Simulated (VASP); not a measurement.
CdAg:

```
Cd Ag
1.0
     1.51070    0.87221    4.78339
    -1.51070    0.87221    4.78339
     0.00000   -1.74441    4.78339
Cd Ag
1 1
Cartesian
  0.0000 0.0000 7.1751
  0.0000 0.0000 0.0000
```

```yaml
Program: VASP 6.6.1
Task: relaxation of cell and atoms
Functional: LDA
Potentials_or_basis: VASP PAW LDA potentials, release 64 (Cd, Ag)
Cutoff: 500 eV
k_mesh: 7 × 7 × 7
Occupations: gaussian, width 0.05 eV
Spin: no spin polarisation
```

At the start: pressure -6.4 GPa; volume 18.91 Å³/atom.

Question: How do energy, volume and symmetry change on relaxing?

Answer: Over 3 steps the energy falls by 28.6 meV/atom and the volume is 17.60 Å³/atom (-6.9 %); space group R-3m (No. 166, to 0.1 Å) before and after.

Step by step:
```tsv
step	energy change (eV)	largest force (eV/Å)	pressure (GPa)	volume (Å³)
1	0.0000	0.0000	-6.42	37.82
2	-0.0374	0.0000	4.81	33.82
3	-0.0571	0.0000	-0.01	35.19
```

Final structure:
```yaml
crystal:
  lattice:
    - [1.47612, 0.85224, 4.66268]
    - [-1.47612, 0.85224, 4.66268]
    - [0.00000, -1.70448, 4.66268]
  atoms:
    - { symbol: Cd, position: [0.50000, 0.50000, 0.50000] }
    - { symbol: Ag, position: [0.00000, 0.00000, 0.00000] }
```

Time and hardware: the LDA cell relaxation behind this (2 atoms in its input) took 98 s of wall time on one MPI rank of AMD EPYC 7R13 (Zen 3). The command was `mpirun -np 1 vasp_std > vasp.out`. The host was shared with other jobs.
